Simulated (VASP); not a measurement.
# Hf6C7 (an interface model) in VASP: single point with PBEsol+D3(BJ)

Aim: the single point of Hf6C7 (an interface model) with PBEsol+D3(BJ).

All numbers are computed with VASP 6.6.1; they aren't measurements. Logs are shortened: lines on timing, memory, paths and dates and some standing lists are left out, and cuts for length are marked.

## 1. The cell of the first run

The cell holds layers of an interface, 26 atoms: a = 6.504 Å, b = 6.504 Å, c = 21.830 Å, α = 90.00°, β = 90.00°, γ = 120.00°.

## 2. Single point, PBEsol+D3(BJ)

INCAR

```
ALGO = Normal ; DIPOL = 0.5 0.5 0.542
EDIFF = 1E-6 ; ENCUT = 520
GGA = PS ; GGA_COMPAT = False
IDIPOL = 3 ; ISIF = 2
ISMEAR = 1 ; IVDW = 12
LASPH = True ; LCHARG = True
LDIPOL = True ; LELF = True
LREAL = False ; LVACPOTAV = True
LVHAR = True ; LWAVE = False
NBANDS = 107 ; NELM = 120
NELMDL = -8 ; PREC = Accurate
SIGMA = 0.1
```

KPOINTS

```
k-points
0
Gamma
  4 4 1
```

POSCAR

```
Hf6C7
1.0
    6.1459256303      2.1290110903      0.0000000000
   -4.9167405043      4.2580221805      0.0000000000
    0.0000000000      0.0000000000     21.8302564754
Hf C
12 14
Direct
    0.3333333333      0.1666666667      0.3206558754
    0.3333333333      0.6666666667      0.3206558754
    0.8333333333      0.1666666667      0.3206558754
    0.8333333333      0.6666666667      0.3206558754
    0.1666666667      0.3333333333      0.4273310550
    0.1688631573      0.8403176018      0.4256387408
    0.6714544445      0.3311368427      0.4256387408
    0.6596823982      0.8285455555      0.4256387408
    0.3545791836      0.1873374141      0.5412165168
    0.3126625859      0.6672417695      0.5412165168
    0.8327582305      0.1454208164      0.5412165168
    0.8333333333      0.6666666667      0.5362678827
    0.2158996496      0.1436474134      0.6441332819
    0.3563525866      0.5722522361      0.6441332819
    0.5000000000      0.0000000000      0.6350307664
    0.6426038116      0.4294712583      0.6363298759
    0.7868674466      0.8573961884      0.6363298759
    0.9277477639      0.2841003504      0.6441332819
    0.0705287417      0.7131325534      0.6363298759
    0.2618554493      0.9539011735      0.6382788895
    0.4038969339      0.3808946507      0.6414283135
    0.5460988265      0.8079542758      0.6382788895
    0.6920457242      0.2381445507      0.6382788895
    0.8333333333      0.6666666667      0.6411905579
    0.9769977167      0.0961030661      0.6414283135
    0.1191053493      0.5230022833      0.6414283135
```

Potentials or basis: VASP PAW PBE potentials, release 64 (Hf_pv, C).

Command:

```sh
cat potpaw_PBE.64/Hf_pv/POTCAR potpaw_PBE.64/C/POTCAR > POTCAR
mpirun -np 1 vasp_std > vasp.out
```

OUTCAR:

```text
EDIFF = 1E-6
   ENCUT = 520
   GGA = PS
   ISIF = 2
   ISMEAR = 1
   IVDW = 12
   LASPH = True
   LREAL = False
   NELM = 120
   NELMDL = -8
   PREC = Accurate
 IVDW          = 12

 ion  position               nearest neighbor table
   1  0.333  0.167  0.321-   6 2.94   7 2.98   5 2.99   3 3.25   3 3.25   2 3.25   2 3.25   4 3.25
                             4 3.25
   2  0.333  0.667  0.321-   8 2.94   6 2.98   5 2.99   4 3.25   4 3.25   1 3.25   1 3.25   3 3.25
                             3 3.25
   3  0.833  0.167  0.321-   7 2.94   8 2.98   5 2.99   1 3.25   1 3.25   4 3.25   4 3.25   2 3.25
                             2 3.25
   4  0.833  0.667  0.321-   8 2.97   6 2.97   7 2.97   2 3.25   2 3.25   3 3.25   3 3.25   1 3.25
                             1 3.25
   5  0.167  0.333  0.427-   1 2.99   3 2.99   2 2.99   9 3.12  11 3.12  10 3.12   6 3.21   8 3.21
                             7 3.21   7 3.29   8 3.29   6 3.29
   6  0.169  0.840  0.426-   1 2.94   4 2.97   2 2.98  12 3.07  10 3.09   9 3.19   5 3.21   8 3.23
                             7 3.23   8 3.27   7 3.27   5 3.29
   7  0.671  0.331  0.426-   3 2.94   4 2.97   1 2.98  12 3.07   9 3.09  11 3.19   5 3.21   8 3.23
                             6 3.23   8 3.27   6 3.27   5 3.29
   8  0.660  0.829  0.426-   2 2.94   4 2.97   3 2.98  12 3.07  11 3.09  10 3.19   5 3.21   6 3.23
                             7 3.23   6 3.27   7 3.27   5 3.29
   9  0.355  0.187  0.541-  13 2.38  21 2.46  20 2.50  16 2.71  15 2.78  23 2.95   7 3.09  12 3.12
                             5 3.12   6 3.19  11 3.26  10 3.26  11 3.27  10 3.27  12 3.39
  10  0.313  0.667  0.541-  14 2.38  26 2.46  22 2.50  19 2.71  15 2.78  20 2.95   6 3.09  12 3.12
                             5 3.12   8 3.19  11 3.26   9 3.26   9 3.27  11 3.27  12 3.39
  11  0.833  0.145  0.541-  18 2.38  25 2.46  23 2.50  17 2.71  15 2.78  22 2.95   8 3.09  12 3.12
                             5 3.12   7 3.19   9 3.26  10 3.26   9 3.27  10 3.27  12 3.39
  12  0.833  0.667  0.536-  24 2.29  19 2.60  17 2.60  16 2.60   8 3.07   6 3.07   7 3.07  11 3.12
                             9 3.12  10 3.12  10 3.39   9 3.39  11 3.39
  13  0.216  0.144  0.644-  21 1.41  20 1.41  25 1.43   9 2.38
  14  0.356  0.572  0.644-  26 1.41  22 1.41  21 1.43  10 2.38
  15  0.500  0.000  0.635-  20 1.42  22 1.42  23 1.42  11 2.78   9 2.78  10 2.78
  16  0.643  0.429  0.636-  24 1.42  21 1.43  23 1.43  12 2.60   9 2.71
  17  0.787  0.857  0.636-  24 1.42  25 1.43  22 1.43  12 2.60  11 2.71
  18  0.928  0.284  0.644-  25 1.41  23 1.41  26 1.43  11 2.38
  19  0.071  0.713  0.636-  24 1.42  26 1.43  20 1.43  12 2.60  10 2.71
  20  0.262  0.954  0.638-  13 1.41  15 1.42  19 1.43   9 2.50  10 2.95
  21  0.404  0.381  0.641-  13 1.41  16 1.43  14 1.43   9 2.46
  22  0.546  0.808  0.638-  14 1.41  15 1.42  17 1.43  10 2.50  11 2.95
  23  0.692  0.238  0.638-  18 1.41  15 1.42  16 1.43  11 2.50   9 2.95
  24  0.833  0.667  0.641-  19 1.42  17 1.42  16 1.42  12 2.29
  25  0.977  0.096  0.641-  18 1.41  17 1.43  13 1.43  11 2.46
  26  0.119  0.523  0.641-  14 1.41  19 1.43  18 1.43  10 2.46

  LATTYP: Found a hexagonal cell.
 ALAT       =     6.5042363176
 C/A-ratio  =     3.3563135485

  Lattice vectors:

 A1 = (   6.1459256303,   2.1290110903,   0.0000000000)
 A2 = (  -4.9167405043,   4.2580221805,   0.0000000000)
 A3 = (   0.0000000000,   0.0000000000,  21.8302564754)

Analysis of symmetry for initial positions (statically):
=====================================================================
 Subroutine PRICEL returns:
 Original cell was already a primitive cell.

 Routine SETGRP: Setting up the symmetry group for a
 hexagonal supercell.

 Subroutine GETGRP returns: Found  3 space group operations
 (whereof  1 operations were pure point group operations)
 out of a pool of 24 trial point group operations.

The static configuration has the point symmetry C_1 .
 The point group associated with its full space group is C_3 .

Analysis of symmetry for dynamics (positions and initial velocities):
=====================================================================
 Subroutine PRICEL returns:
 Original cell was already a primitive cell.

 Routine SETGRP: Setting up the symmetry group for a
 hexagonal supercell.

 Subroutine GETGRP returns: Found  3 space group operations
 (whereof  1 operations were pure point group operations)
 out of a pool of 24 trial point group operations.

The dynamic configuration has the point symmetry C_1 .
 The point group associated with its full space group is C_3 .

 Subroutine INISYM returns: Found  3 space group operations
[... 81 lines left out ...]

 Generating k-lattice:

  Cartesian coordinates                     Fractional coordinates (reciprocal lattice)
     0.029055254  0.033550117  0.000000000     0.250000000  0.000000000  0.000000000
    -0.014527627  0.041937646  0.000000000    -0.000000000  0.250000000  0.000000000
     0.000000000  0.000000000  0.045807982     0.000000000  0.000000000  1.000000000

  Length of vectors
     0.044382633  0.044382633  0.045807982

  Shift w.r.t. Gamma in fractional coordinates (k-lattice)
     0.000000000  0.000000000  0.000000000

 Subroutine IBZKPT returns following result:
 ===========================================

 Found      4 irreducible k-points:

 Following reciprocal coordinates:
            Coordinates               Weight
  0.000000  0.000000  0.000000      1.000000
  0.250000  0.000000  0.000000      6.000000
  0.500000  0.000000  0.000000      3.000000
  0.250000  0.250000  0.000000      6.000000
   k-points           NKPTS =      4   k-points in BZ     NKDIM =      4   number of bands    NBANDS=    107
   number of dos      NEDOS =    301   number of ions     NIONS =     26
   total plane-waves  NPLWV = 373248
   dimension x,y,z NGX =    48 NGY =   48 NGZ =  162
   dimension x,y,z NGXF=    96 NGYF=   96 NGZF=  324
   ions per type =              12  14
   NGX,Y,Z   is equivalent  to a cutoff of  12.27, 12.27, 12.34 a.u.
   NGXF,Y,Z  is equivalent  to a cutoff of  24.54, 24.54, 24.67 a.u.
 SYSTEM =  unknown system
   PREC   = accura    normal or accurate (medium, high low for compatibility)
   ISTART =      0    job   : 0-new  1-cont  2-samecut
   ICHARG =      2    charge: 1-file 2-atom 10-const
   ISPIN  =      1    spin polarized calculation?
   LNONCOLLINEAR =      F non collinear calculations
   LSORBIT =      F    spin-orbit coupling
   LASPH  =      T    aspherical Exc in radial PAW
   ENCUT  =  520.0 eV  38.22 Ry    6.18 a.u.  12.09 12.09 40.59*2*pi/ulx,y,z
   NELM   =    120;   NELMIN=  2; NELMDL= -8     # of ELM steps
   EDIFF  = 0.1E-05   stopping-criterion for ELM
   LREAL  =      F    real-space projection
   EDIFFG = 0.1E-04   stopping-criterion for IOM
   NSW    =      0    number of steps for IOM
   IBRION =     -1    ionic relax: 0-MD 1-quasi-New 2-CG
   NFREE  =      0    steps in history (QN), initial steepest desc. (CG)
   ISIF   =      2    stress and relaxation
   ISYM   =      2    0-nonsym 1-usesym 2-fastsym
   POTIM  = 0.5000    time-step for ionic-motion
   TEBEG  =    0.0;   TEEND  =   0.0 temperature during run
   PSTRESS=    0.0 pullay stress
   NELECT =     176.0000    total number of electrons
   NUPDOWN=      -1.0000    fix difference up-down
   EMIN   =  10.00;   EMAX   =-10.00  energy-range for DOS
   EFERMI =   0.00;   METHOD = LEGACY
   ISMEAR =     1;   SIGMA  =   0.10  broadening in eV -4-tet -1-fermi 0-gaus
   EFERMI_NEDOS =   21; number of points for ismear=-14 and -15
   IALGO  =     38    algorithm
   IMIX   =      4    mixing-type and parameters
     AMIX     =   0.40;   BMIX     =  1.00
     AMIX_MAG =   1.60;   BMIX_MAG =  1.00
  volume/ion in A,a.u.               =      30.76       207.59
  Fermi-wavevector in a.u.,A,eV,Ry     =   0.988367  1.867743 13.291121  0.976870
  Thomas-Fermi vector in A             =   2.119889
   LORBIT       =      0    0 simple, 1 ext, 2 COOP (PROOUT), +10 PAW based schemes
   GGA     = PS    functional components
   LHFCALC =     F    Hartree Fock is set to
   AEXX    =    0.0000 exact exchange contribution
   IVDW    =    12    specifies the selected vdW correction
   LEPSILON=     F    determine dielectric tensor
   LRPA    =     F    only Hartree local field effects (RPA)
 non-spin polarized calculation
 Methfessel and Paxton  Order N= 1 SIGMA  =   0.10
  energy-cutoff  :      520.00
  volume of cell :      799.80
 maximum number of plane-waves:     21544
   NGX = 25   NGY = 25   NGZ = 81

 dipolmoment           0.000000      0.000000      1.947749 electrons x Angstroem

 number of electron     175.9999999 magnetization

 dipolmoment           0.000000      0.000000     -0.138281 electrons x Angstroem

 Free energy of the ion-electron system (eV)
  ---------------------------------------------------
  ext. energy  EPLUGINS =         0.00000000
  ---------------------------------------------------
  free energy    TOTEN  =      -255.40691844 eV

  energy without entropy =     -255.41433947  energy(sigma->0) =     -255.40939212

 E-fermi :   0.4144     XC(G=0):  -5.8847

 val. band max:        0.4133066357   @ k =   0.5000   0.0000   0.0000
 cond. band min:       0.4160561387   @ k =   0.2500   0.0000   0.0000
 fundamental gap:      0.0027495030
 Fermi energy:         0.4143526598

 k-point     1 :       0.0000    0.0000    0.0000
  band No.  band energies     occupation
      1     -30.6675      2.00000
      2     -30.5929      2.00000
      3     -30.5891      2.00000
      4     -30.5891      2.00000
      5     -30.5530      2.00000
      6     -30.5530      2.00000
[... 401 lines left out ...]
     99       1.6873     -0.00000
    100       1.8243     -0.00000
 [bands above 100 left out]

------------------------ aborting loop because EDIFF is reached ----------------------------------------

 Edisp (eV)   -5.60625

 E8    (eV) :    -4.0082

  FORCE on cell =-STRESS in cart. coord.  units (eV):
  Direction    XX          YY          ZZ          XY          YZ          ZX
  --------------------------------------------------------------------------------------
  -------------------------------------------------------------------------------------
  Total      -6.01842    -6.01842    -1.25073    -0.00000    -0.00000     0.00000
  in kB     -12.05622   -12.05622    -2.50549    -0.00000    -0.00000     0.00000
  external pressure =       -8.87 kB  Pullay stress =        0.00 kB

 VOLUME and BASIS-vectors are now :
 -----------------------------------------------------------------------------
  energy-cutoff  :      520.00
  volume of cell :      799.80
      direct lattice vectors                 reciprocal lattice vectors
     6.145925630  2.129011090  0.000000000     0.116221015  0.134200468  0.000000000
    -4.916740504  4.258022181  0.000000000    -0.058110507  0.167750586  0.000000000
     0.000000000  0.000000000 21.830256475     0.000000000  0.000000000  0.045807982

 POSITION                                       TOTAL-FORCE (eV/Angst)
 -----------------------------------------------------------------------------------
      1.22919      1.41934      7.00000         0.006027      0.129457      0.040049
     -1.22919      3.54835      7.00000        -0.115126     -0.059509      0.040049
      4.30215      2.48385      7.00000         0.109099     -0.069948      0.040049
      1.84378      4.61286      7.00000         0.000000     -0.000000      0.041414
     -0.61459      1.77418      9.32875         0.000000     -0.000000     -0.021090
     -3.09380      3.93760      9.29180         0.007593      0.005275     -0.030171
[... 18 lines left out ...]
      5.53204      2.48925     14.00254         0.005072      0.004086     -0.018905
     -1.83945      2.48053     14.00254         0.001002     -0.006435     -0.018905
 -----------------------------------------------------------------------------------
    total drift:                                0.000000      0.000000      0.000331

  FREE ENERGIE OF THE ION-ELECTRON SYSTEM (eV)
  ---------------------------------------------------
  free  energy   TOTEN  =      -261.0131699267 eV

  energy  without entropy=     -261.0205909561  energy(sigma->0) =     -261.01564360

 vacuum level on the upper side and lower side of the slab         4.170         4.847
```

It took 39 min on 1 thread of Oxide Virtual Turin-like, shared host; peak memory 0.84 GiB.

Results:

| Quantity | Value |
| --- | --- |
| Free energy | -261.0132 eV |
| Largest force | 0.136 eV/Å |
| Band gap on the k mesh | zero (bands 88 and 89 overlap by 0.69 eV) |
| Dispersion energy per atom | -0.216 eV |

Forces on the atoms (eV/Å):
```
Hf   0.006  0.129  0.040
Hf  -0.115 -0.060  0.040
Hf   0.109 -0.070  0.040
Hf   0.000  0.000  0.041
Hf   0.000  0.000 -0.021
Hf   0.008  0.005 -0.030
Hf   0.001 -0.009 -0.030
Hf  -0.008  0.004 -0.030
Hf  -0.010  0.000  0.046
Hf   0.005 -0.009  0.046
Hf   0.005  0.009  0.046
Hf   0.000  0.000  0.070
C   -0.011  0.004 -0.001
C    0.002 -0.012 -0.001
C    0.000  0.000 -0.025
C    0.000  0.002 -0.031
C    0.001 -0.001 -0.031
C    0.009  0.008 -0.001
C   -0.002 -0.001 -0.031
C    0.002 -0.004 -0.024
C   -0.006  0.002 -0.019
C    0.002  0.004 -0.024
C   -0.004  0.000 -0.024
C    0.000  0.000 -0.008
C    0.005  0.004 -0.019
C    0.001 -0.006 -0.019
```

Levels at points of the mesh, in eV from the Fermi level:
```tsv
k point	band 85	band 86	band 87	band 88	band 89	band 90
(0.00, 0.00, 0.00)	0.30	0.30	0.53	0.53	0.57	0.87
(0.50, 0.00, 0.00)	-0.66	-0.58	-0.49	-0.21	-0.15	-0.11
```

Caveat: the PAW data sets were made with another functional, which shifts forces and pressure a little; spin-orbit coupling is left out, which moves the levels of the heavy elements.
